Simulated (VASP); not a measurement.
# WSO in VASP: notebook

WSO is run at these levels: PBE, r2SCAN; tasks: single point.

All numbers are computed with VASP 6.6.1; they aren't measurements. Logs are shortened: lines on timing, memory, paths and dates and some standing lists are left out, and cuts for length are marked.

### Step 1. The cell of the first run

The cell holds a slab with vacuum, 3 atoms: a = 2.992 Å, b = 2.992 Å, c = 30.212 Å, α = 90.00°, β = 90.00°, γ = 120.00°.

### Step 2. Single point, PBE

Contents of INCAR:

```
SYSTEM = WSO
ALGO = Normal ; DIPOL = 0.5 0.5 0.298
EDIFF = 1E-6 ; ENCUT = 520
GGA = PE ; IDIPOL = 3
ISIF = 2 ; ISMEAR = 0
LASPH = .TRUE. ; LCHARG = .FALSE.
LDIPOL = .TRUE. ; LREAL = .FALSE.
LWAVE = .FALSE. ; NBANDS = 20
NELM = 100 ; PREC = Accurate
SIGMA = 0.01
```

Contents of KPOINTS:

```
k-points
0
G
  9 9 1
  0 0 0
```

Contents of POSCAR:

```
WSO
1.0
    2.9920703912      0.0000000000      0.0000000000
   -1.4960351956      2.5912089687      0.0000000000
    0.0000000000      0.0000000000     30.2124244000
W O S
1 1 1
Direct
    0.3333333333      0.6666666667      0.3030705986
    0.6666666667      0.3333333333      0.3412662347
    0.6666666667      0.3333333333      0.2493352415
```

Potentials or basis: VASP PAW PBE potentials, release 64 (W_sv, O, S).

Started as:

```
$ cat potpaw_PBE.64/W_sv/POTCAR potpaw_PBE.64/O/POTCAR potpaw_PBE.64/S/POTCAR > POTCAR
$ mpirun -np 1 vasp_std > vasp.out
```

OUTCAR:

```text
SYSTEM = WSO
   EDIFF = 1E-6
   ENCUT = 520
   GGA = PE
   ISIF = 2
   ISMEAR = 0
   LASPH = .TRUE.
   LREAL = .FALSE.
   NELM = 100
   PREC = Accurate

 ion  position               nearest neighbor table
   1  0.333  0.667  0.303-   2 2.08   2 2.08   2 2.08   3 2.37   3 2.37   3 2.37
   2  0.667  0.333  0.341-   1 2.08   1 2.08   1 2.08
   3  0.667  0.333  0.249-   1 2.37   1 2.37   1 2.37

  LATTYP: Found a hexagonal cell.
 ALAT       =     2.9920703912
 C/A-ratio  =    10.0974978693

  Lattice vectors:

 A1 = (   2.9920703912,   0.0000000000,   0.0000000000)
 A2 = (  -1.4960351956,   2.5912089687,   0.0000000000)
 A3 = (   0.0000000000,   0.0000000000,  30.2124244000)

Analysis of symmetry for initial positions (statically):
=====================================================================
 Subroutine PRICEL returns:
 Original cell was already a primitive cell.

 Routine SETGRP: Setting up the symmetry group for a
 hexagonal supercell.

 Subroutine GETGRP returns: Found  6 space group operations
 (whereof  6 operations were pure point group operations)
 out of a pool of 24 trial point group operations.

The static configuration has the point symmetry C_3v.

Analysis of symmetry for dynamics (positions and initial velocities):
=====================================================================
 Subroutine PRICEL returns:
 Original cell was already a primitive cell.

 Routine SETGRP: Setting up the symmetry group for a
 hexagonal supercell.

 Subroutine GETGRP returns: Found  6 space group operations
 (whereof  6 operations were pure point group operations)
 out of a pool of 24 trial point group operations.

The dynamic configuration has the point symmetry C_3v.

 Subroutine INISYM returns: Found  6 space group operations
 (whereof  6 operations are pure point group operations),
 and found     1 'primitive' translations

----------------------------------------------------------------------------------------

                                     Primitive cell

  volume of cell :     234.2393

  direct lattice vectors                    reciprocal lattice vectors
     2.992070391  0.000000000  0.000000000     0.334216736  0.192960122  0.000000000
    -1.496035196  2.591208969  0.000000000     0.000000000  0.385920245  0.000000000
     0.000000000  0.000000000 30.212424400     0.000000000  0.000000000  0.033098966

  length of vectors
     2.992070391  2.992070391 30.212424400     0.385920245  0.385920245  0.033098966

  position of ions in fractional coordinates (direct lattice)
     0.333333333  0.666666667  0.303070599
     0.666666667  0.333333333  0.341266235
     0.666666667  0.333333333  0.249335241

  ion indices of the primitive-cell ions
   primitive index   ion index
                 1           1
                 2           2
                 3           3

----------------------------------------------------------------------------------------

 KPOINTS: k-points

Automatic generation of k-mesh.
 Grid dimensions read from file:
 generate k-points for:    9    9    1

 Generating k-lattice:

  Cartesian coordinates                     Fractional coordinates (reciprocal lattice)
     0.037135193  0.021440014  0.000000000     0.111111111  0.000000000  0.000000000
     0.000000000  0.042880027  0.000000000     0.000000000  0.111111111  0.000000000
     0.000000000  0.000000000  0.033098966     0.000000000  0.000000000  1.000000000

  Length of vectors
     0.042880027  0.042880027  0.033098966

  Shift w.r.t. Gamma in fractional coordinates (k-lattice)
     0.000000000  0.000000000  0.000000000

 Subroutine IBZKPT returns following result:
 ===========================================

 Found     12 irreducible k-points:

 Following reciprocal coordinates:
            Coordinates               Weight
  0.000000  0.000000  0.000000      1.000000
  0.111111 -0.000000  0.000000      6.000000
  0.222222 -0.000000  0.000000      6.000000
  0.333333  0.000000  0.000000      6.000000
  0.444444 -0.000000  0.000000      6.000000
  0.111111  0.111111  0.000000      6.000000
  0.222222  0.111111  0.000000     12.000000
  0.333333  0.111111  0.000000     12.000000
  0.444444  0.111111  0.000000      6.000000
  0.222222  0.222222  0.000000      6.000000
  0.333333  0.222222  0.000000     12.000000
  0.333333  0.333333  0.000000      2.000000
   k-points           NKPTS =     12   k-points in BZ     NKDIM =     12   number of bands    NBANDS=     20
   number of dos      NEDOS =    301   number of ions     NIONS =      3
   total plane-waves  NPLWV = 138240
   dimension x,y,z NGX =    24 NGY =   24 NGZ =  240
   dimension x,y,z NGXF=    48 NGYF=   48 NGZF=  480
   ions per type =               1   1   1
   NGX,Y,Z   is equivalent  to a cutoff of  13.33, 13.33, 13.21 a.u.
   NGXF,Y,Z  is equivalent  to a cutoff of  26.67, 26.67, 26.41 a.u.
 SYSTEM =  WSO
   PREC   = accura    normal or accurate (medium, high low for compatibility)
   ISTART =      0    job   : 0-new  1-cont  2-samecut
   ICHARG =      2    charge: 1-file 2-atom 10-const
   ISPIN  =      1    spin polarized calculation?
   LNONCOLLINEAR =      F non collinear calculations
   LSORBIT =      F    spin-orbit coupling
   LASPH  =      T    aspherical Exc in radial PAW
   ENCUT  =  520.0 eV  38.22 Ry    6.18 a.u.   5.56  5.56 56.18*2*pi/ulx,y,z
   NELM   =    100;   NELMIN=  2; NELMDL= -5     # of ELM steps
   EDIFF  = 0.1E-05   stopping-criterion for ELM
   LREAL  =      F    real-space projection
   EDIFFG = 0.1E-04   stopping-criterion for IOM
   NSW    =      0    number of steps for IOM
   IBRION =     -1    ionic relax: 0-MD 1-quasi-New 2-CG
   NFREE  =      0    steps in history (QN), initial steepest desc. (CG)
   ISIF   =      2    stress and relaxation
   ISYM   =      2    0-nonsym 1-usesym 2-fastsym
   POTIM  = 0.5000    time-step for ionic-motion
   TEBEG  =    0.0;   TEEND  =   0.0 temperature during run
   PSTRESS=    0.0 pullay stress
   NELECT =      26.0000    total number of electrons
   NUPDOWN=      -1.0000    fix difference up-down
   EMIN   =  10.00;   EMAX   =-10.00  energy-range for DOS
   EFERMI =   0.00;   METHOD = LEGACY
   ISMEAR =     0;   SIGMA  =   0.01  broadening in eV -4-tet -1-fermi 0-gaus
   EFERMI_NEDOS =   21; number of points for ismear=-14 and -15
   IALGO  =     38    algorithm
   IMIX   =      4    mixing-type and parameters
     AMIX     =   0.40;   BMIX     =  1.00
     AMIX_MAG =   1.60;   BMIX_MAG =  1.00
  volume/ion in A,a.u.               =      78.08       526.91
  Fermi-wavevector in a.u.,A,eV,Ry     =   0.786767  1.486774  8.422033  0.619002
  Thomas-Fermi vector in A             =   1.891372
   LORBIT       =      0    0 simple, 1 ext, 2 COOP (PROOUT), +10 PAW based schemes
   GGA     = PE    functional components
   LHFCALC =     F    Hartree Fock is set to
   AEXX    =    0.0000 exact exchange contribution
   IVDW    =     0    specifies the selected vdW correction
   LEPSILON=     F    determine dielectric tensor
   LRPA    =     F    only Hartree local field effects (RPA)
 non-spin polarized calculation
 Gauss-broadening in eV      SIGMA  =   0.01
  energy-cutoff  :      520.00
  volume of cell :      234.24
 maximum number of plane-waves:      6389
 NGX is ok and might be reduce to    24
   NGX = 11   NGY = 11   NGZ =113

 number of electron      26.0000004 magnetization

 dipolmoment           0.000000      0.000000      0.069791 electrons x Angstroem

 Free energy of the ion-electron system (eV)
  ---------------------------------------------------
  ext. energy  EPLUGINS =         0.00000000
  ---------------------------------------------------
  free energy    TOTEN  =       -25.83464835 eV

  energy without entropy =      -25.83464835  energy(sigma->0) =      -25.83464835

 E-fermi :  -3.0301     XC(G=0):  -2.4223

 val. band max:       -3.2026656338   @ k =   0.0000   0.0000   0.0000
 cond. band min:      -1.6579529340   @ k =   0.3333   0.3333   0.0000
 fundamental gap:      1.5447126998
 Fermi energy:        -3.0300652219

 k-point     1 :       0.0000    0.0000    0.0000
  band No.  band energies     occupation
      1     -78.1378      2.00000
      2     -42.4501      2.00000
      3     -42.0802      2.00000
      4     -42.0802      2.00000
      5     -22.8298      2.00000
      6     -18.3885      2.00000
[... 12 lines left out ...]
     19       1.2657      0.00000
     20       1.8025      0.00000

 k-point     2 :       0.1111   -0.0000    0.0000
  band No.  band energies     occupation
      1     -78.1332      2.00000
      2     -42.4354      2.00000
      3     -42.1585      2.00000
      4     -42.0974      2.00000
      5     -22.7376      2.00000
      6     -18.2517      2.00000
[... 12 lines left out ...]
     19       1.7381      0.00000
     20       2.1052      0.00000

 k-point     3 :       0.2222   -0.0000    0.0000
  band No.  band energies     occupation
      1     -78.1213      2.00000
      2     -42.4003      2.00000
      3     -42.3501      2.00000
      4     -42.1406      2.00000
      5     -22.5323      2.00000
      6     -17.8413      2.00000
[... 12 lines left out ...]
     19       2.8032      0.00000
     20       3.1246      0.00000

 k-point     4 :       0.3333    0.0000    0.0000
  band No.  band energies     occupation
      1     -78.1078      2.00000
      2     -42.5675      2.00000
      3     -42.3535      2.00000
      4     -42.1892      2.00000
      5     -22.3473      2.00000
      6     -17.2256      2.00000
[... 153 lines left out ...]
 k-point    11 :       0.3333    0.2222    0.0000
  band No.  band energies     occupation
      1     -78.0951      2.00000
      2     -42.6279      2.00000
      3     -42.3773      2.00000
      4     -42.3131      2.00000
      5     -22.1931      2.00000
      6     -16.4217      2.00000
[... 12 lines left out ...]
     19       5.9522      0.00000
     20       6.4862      0.00000

 k-point    12 :       0.3333    0.3333    0.0000
  band No.  band energies     occupation
      1     -78.0927      2.00000
      2     -42.5692      2.00000
      3     -42.4830      2.00000
      4     -42.3057      2.00000
      5     -22.1638      2.00000
      6     -16.2405      2.00000
[... 12 lines left out ...]
     19       6.4349      0.00000
     20       7.7078      0.00000

------------------------ aborting loop because EDIFF is reached ----------------------------------------

 vacuum level on the upper side and lower side of the slab       (xc-potential included)         0.793        -0.809

  FORCE on cell =-STRESS in cart. coord.  units (eV):
  Direction    XX          YY          ZZ          XY          YZ          ZX
  --------------------------------------------------------------------------------------
  -------------------------------------------------------------------------------------
  Total        1.1218211      1.1218211      1.1634902      0.0000000      0.0000000      0.0000000
  in kB        7.6731618      7.6731618      7.9581753      0.0000000      0.0000000      0.0000000
  external PRESSURE =       7.7681663 kB  Pullay stress =       0.0000000 kB

 VOLUME and BASIS-vectors are now :
 -----------------------------------------------------------------------------
  energy-cutoff  :      520.00
  volume of cell :      234.24
      direct lattice vectors                 reciprocal lattice vectors
     2.992070391  0.000000000  0.000000000     0.334216736  0.192960122  0.000000000
    -1.496035196  2.591208969  0.000000000     0.000000000  0.385920245  0.000000000
     0.000000000  0.000000000 30.212424400     0.000000000  0.000000000  0.033098966

 POSITION                                       TOTAL-FORCE (eV/Angst)
 -----------------------------------------------------------------------------------
     -0.00000      1.72747      9.15650         0.000000     -0.000000     -0.152729
      1.49604      0.86374     10.31048        -0.000000     -0.000000      0.522547
      1.49604      0.86374      7.53302         0.000000      0.000000     -0.369817
 -----------------------------------------------------------------------------------
    total drift:                               -0.000000      0.000000     -0.000097

  FREE ENERGIE OF THE ION-ELECTRON SYSTEM (eV)
  ---------------------------------------------------
  free  energy   TOTEN  =       -25.8346483454 eV

  energy  without entropy=      -25.8346483454  energy(sigma->0) =      -25.83464835

 vacuum level on the upper side and lower side of the slab         3.162         1.533
```

It took 3 min on 1 thread of Intel Xeon 8259CL, shared host; peak memory 0.4 GiB.

What came out:

| Property | Result |
| --- | --- |
| Free energy | -25.8346 eV |
| Largest force | 0.523 eV/Å |
| Band gap on the k mesh | 1.54 eV (least direct gap 2.37 eV) |

Forces on the atoms (eV/Å):
```
W    0.000  0.000 -0.153
O    0.000  0.000  0.523
S    0.000  0.000 -0.370
```

Caveat: spin-orbit coupling is left out, which moves the levels of the heavy elements.

### Step 3. Single point, PBE

Contents of INCAR:

```
PREC = Accurate
ENCUT = 520
EDIFF = 1E-7
ISMEAR = 0
SIGMA = 0.01
LREAL = F
LASPH = T
NELM = 80
ALGO = Normal
ISIF = 2
LWAVE = F
LCHARG = T
LDIPOL = T
IDIPOL = 3
DIPOL = 0.5 0.5 0.298
GGA = PE
LELF = T
LVHAR = T
LVACPOTAV = T
NBANDS = 20
```

Contents of KPOINTS:

```
Automatic mesh
0
Gamma
  9 9 1
```

POSCAR is that of step 2.

Potentials or basis: VASP PAW PBE potentials, release 64 (W_sv, O, S).

Started as:

```
$ cat potpaw_PBE.64/W_sv/POTCAR potpaw_PBE.64/O/POTCAR potpaw_PBE.64/S/POTCAR > POTCAR
$ mpirun -np 1 vasp_std > vasp.out
```

Wall time 3.8 min (1 thread of Intel Xeon 8259CL, shared host); peak memory 0.4 GiB.

Results (log left out):

| Quantity | Value |
| --- | --- |
| Free energy | -25.8346 eV |
| Largest force | 0.523 eV/Å |
| Band gap on the k mesh | 1.54 eV (least direct gap 2.37 eV) |

Forces in eV/Å, atoms in the order of the input:
```
W    0.000  0.000 -0.153
O    0.000  0.000  0.523
S    0.000  0.000 -0.370
```

Levels at points of the mesh, in eV from the valence-band top:
```tsv
k point	band 9	band 10	band 11	band 12	band 13	band 14	band 15	band 16	band 17	band 18
(0.00, 0.00, 0.00)	-5.31	-3.56	-2.29	-2.29	0.00	2.37	2.37	2.90	2.90	3.77
```

Caveat: spin-orbit coupling is left out, which moves the levels of the heavy elements.

[end of part 1 of 2]
